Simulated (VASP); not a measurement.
Write the native input for VASP 6.6.1 that does the following.

```
Task                   : single point
Functional             : PBEsol
Dispersion             : D3(BJ)
Potentials or basis    : VASP PAW PBE potentials, release 64 (S, W_sv, Se)
Cutoff                 : 400 eV
k mesh                 : 12 × 12 × 1
Occupations            : gaussian, width 0.04 eV
Spin                   : no spin polarisation
Dipole correction      : yes
Further INCAR settings : ALGO = Normal; EDIFF = 1e-06; NBANDS = 20; NELMDL = -8
```

The structure of WSeS lies in POSCAR:

```
WSeS
1.0
    3.2740703814      0.0000000000      0.0000000000
   -1.6370351907      2.8354281241      0.0000000000
    0.0000000000      0.0000000000     24.5200000000
S W Se
1 1 1
Direct
    0.0000000000      0.0000000000      0.5510690708
    0.3333333333      0.6666666667      0.6120122222
    0.0000000000      0.0000000000      0.6805354761
```

These files were run (other wordings do the same):

INCAR

```
PREC = Accurate
ENCUT = 400
EDIFF = 1E-6
ISMEAR = 0
SIGMA = 0.04
LREAL = False
LASPH = True
NELM = 120
ALGO = Normal
ISIF = 2
LWAVE = False
LCHARG = False
LDIPOL = True
IDIPOL = 3
DIPOL = 0.5 0.5 0.615
GGA = PS
IVDW = 12
NBANDS = 20
GGA_COMPAT = False
NELMDL = -8
```

KPOINTS

```
Automatic mesh
0
Gamma
  12 12 1
```

Potentials or basis: VASP PAW PBE potentials, release 64 (S, W_sv, Se).

Run with:

```console
$ cat potpaw_PBE.64/S/POTCAR potpaw_PBE.64/W_sv/POTCAR potpaw_PBE.64/Se/POTCAR > POTCAR
$ mpirun -np 1 vasp_std > vasp.out
```

It gave:

* Largest force: 0.230 eV/Å
* Band gap on the k mesh: 1.37 eV (least direct gap 1.54 eV)
* Dispersion energy per atom: -0.258 eV

Caveat: the PAW data sets were made with another functional, which shifts forces and pressure a little; spin-orbit coupling is left out, which moves the levels of the heavy elements.

Wall time 120 s on 1 thread of AMD EPYC 7R43 64-Core Processor (Zen 3), with other jobs on the host, peak memory 0.27 GiB.
